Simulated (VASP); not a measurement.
Set up this calculation in VASP 6.6.1, as the native input.

```
Task                   : single point
Functional             : PBE
Potentials or basis    : VASP PAW PBE potentials, release 64 (Li_sv, F)
Cutoff                 : 520 eV
k mesh                 : 4 × 4 × 4
Occupations            : fermi-dirac, width 0.05 eV
Spin                   : no spin polarisation
Dipole correction      : no
Further INCAR settings : ALGO = Normal; EDIFF = 1e-06; NBANDS = 30
```

The structure of LiF lies in POSCAR:

```
LiF
1.0
   -4.0933510000     -0.0323140000      0.1148250000
   -0.1148250000     -0.0098700000      3.9760880000
    2.0215780000      4.0574650000      1.9207620000
Li F
4 4
Direct
    1.0283914765     -0.0367519075      1.0075630229
    0.5707512525      0.4574189073      0.0191703393
    0.7386151641      0.7141173731      0.5284543302
    0.2395933280      0.2230213837      0.5101964995
    0.7322819803      0.2470353794      0.4709044192
    0.2444225648      0.7059853113      0.5096875379
    1.0144483440      0.5156087887      1.0002863715
    0.5149071637      1.0074488187      1.0148928530
```

These files were run (other wordings do the same):

INCAR

```
SYSTEM = LiF
PREC = Accurate ; ENCUT = 520
EDIFF = 1E-6 ; ISMEAR = -1
SIGMA = 0.05 ; LREAL = .False.
LASPH = .True. ; NELM = 100
ALGO = Normal ; ISIF = 2
LWAVE = .False. ; LCHARG = .True.
GGA = PE ; LELF = .True.
LVHAR = .True. ; NBANDS = 30
```

KPOINTS

```
regular mesh
0
Gamma
  4 4 4
  0 0 0
```

Potentials or basis: VASP PAW PBE potentials, release 64 (Li_sv, F).

Run with:

```sh
$ cat potpaw_PBE.64/Li_sv/POTCAR potpaw_PBE.64/F/POTCAR > POTCAR
$ mpirun -np 1 vasp_std > vasp.out
```

It gave:

- Largest force: 0.937 eV/Å
- Band gap on the k mesh: 8.68 eV

Caveat: the k points lie up to 0.44 Å⁻¹ apart.

It took 37 s on 1 thread of Intel(R) Xeon(R) 6975P-C (Granite Rapids), with other jobs on the host, peak memory 0.19 GiB.
